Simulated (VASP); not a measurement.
Wanted: the native input for a VASP 6.6.1 run.

* Task: single point
* Functional: PBEsol
* Potentials or basis: VASP PAW PBE potentials, release 64 (Ba_sv, Sb, Bi_d)
* Cutoff: 520 eV
* k mesh: 3 × 2 × 2
* Occupations: gaussian, width 0.05 eV
* Spin: no spin polarisation
* Dipole correction: no
* Further INCAR settings: LREAL = Auto; ALGO = Normal; EDIFF = 1e-06; NBANDS = 106

The structure of Ba2BiSb2 lies in POSCAR:

```
Ba2BiSb2
1.0
   -2.3823628328      3.7423064481      4.9741517295
    4.7647256657     -7.4846128962      9.9483034589
    4.7647256657      7.4846128962     -9.9483034589
Ba Sb Bi
8 8 4
Direct
    0.7190129838      0.1095064919      0.2500000000
    0.2809870162      0.3904935081      0.2500000000
    0.7190129838      0.1095064919      0.7500000000
    0.2809870162      0.3904935081      0.7500000000
    0.7190129838      0.6095064919      0.2500000000
    0.2809870162      0.8904935081      0.2500000000
    0.7190129838      0.6095064919      0.7500000000
    0.2809870162      0.8904935081      0.7500000000
    0.7024228657      0.2500000000      0.1012114328
    0.2975771343      0.2500000000      0.3987885672
    0.7024228657      0.2500000000      0.6012114328
    0.2975771343      0.2500000000      0.8987885672
    0.7024228657      0.7500000000      0.1012114328
    0.2975771343      0.7500000000      0.3987885672
    0.7024228657      0.7500000000      0.6012114328
    0.2975771343      0.7500000000      0.8987885672
    0.0000000000      0.0000000000      0.0000000000
    0.0000000000      0.0000000000      0.5000000000
    0.0000000000      0.5000000000      0.0000000000
    0.0000000000      0.5000000000      0.5000000000
```

One way to write it, as run:

INCAR

```
SYSTEM = Ba2BiSb2
PREC     = Accurate       ! precision mode
ENCUT    = 520            ! plane-wave cutoff, eV
EDIFF    = 1E-6           ! SCF threshold, eV
ISMEAR   = 0              ! smearing method
SIGMA    = 0.05           ! smearing width, eV
LREAL    = Auto         
LASPH    = .TRUE.         ! aspherical terms in the spheres
NELM     = 60             ! most SCF steps
ALGO     = Normal         ! electronic algorithm
ISIF     = 2              ! what is computed and relaxed
LWAVE    = .FALSE.        ! write WAVECAR
LCHARG   = .FALSE.        ! write CHGCAR
GGA      = PS             ! functional
NBANDS   = 106            ! bands
```

KPOINTS

```
Automatic mesh
0
G
  3 2 2
  0 0 0
```

Potentials or basis: VASP PAW PBE potentials, release 64 (Ba_sv, Sb, Bi_d).

The run is started by

```bash
$ cat potpaw_PBE.64/Ba_sv/POTCAR potpaw_PBE.64/Sb/POTCAR potpaw_PBE.64/Bi_d/POTCAR > POTCAR
$ mpirun -np 1 vasp_std > vasp.out
```

Results of the run:

- Pressure: 0.3 GPa
- Largest force: 0.156 eV/Å
- Band gap on the k mesh: zero (bands 90 and 91 overlap by 0.41 eV)

Caveat: the k points lie up to 0.37 Å⁻¹ apart; the PAW data sets were made with another functional, which shifts forces and pressure a little; spin-orbit coupling is left out, which moves the levels of the heavy elements.

Wall time 31 min on 1 thread of Intel(R) Xeon(R) Platinum 8259CL CPU @ 2.50GHz (Skylake/Cascade Lake), on a shared host, peak memory 1.1 GiB.
